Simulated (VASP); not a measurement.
The system is ScCu.

```
CELL_PARAMETERS angstrom
3.29277 0.03465 0.01229
0.03465 3.23897 0.02485
0.01229 0.02485 3.24270
ATOMIC_POSITIONS crystal
Sc 0.46503 0.54021 0.47940
Cu 0.01575 0.01269 0.99511
```

This cell differs from its parent crystal: atoms moved at random and the cell strained at random.

Base run:

| Item | Value |
| --- | --- |
| Program | VASP 6.6.1 |
| Functional | PBEsol |
| Potentials or basis | VASP PAW PBE potentials, release 64 (Sc_sv, Cu) |
| Cutoff | 520 eV |
| k mesh | 10 × 10 × 10 |
| Occupations | gaussian, width 0.1 eV |
| Spin | no spin polarisation |

Its results: pressure -3.0 GPa; largest force 0.674 eV/Å.

**Question.** The run is repeated on the same cell with these changes: k mesh from 10 × 10 × 10 to 1 × 1 × 1; further incar settings from ALGO = Fast; EDIFF = 1e-06; NBANDS = 18 to ALGO = Normal; EDIFF = 1e-06; NBANDS = 18. What comes out?

**Answer.** Pressure -16.6 GPa; largest force 0.224 eV/Å.

Caveats: some runs use coarse meshes; the PAW data sets were made with another functional, which shifts forces and pressure a little; the cell stands under tension (at least some runs).

Timing: of two timed runs behind this (PBEsol single point; inputs of 2 atoms), the shorter needed 4.9 s of wall time and the longer 3.5 min, on one MPI rank of Intel Xeon 8259CL. Launch command of the longer: `mpirun -np 1 vasp_std > vasp.out`. The hosts were shared with other jobs.
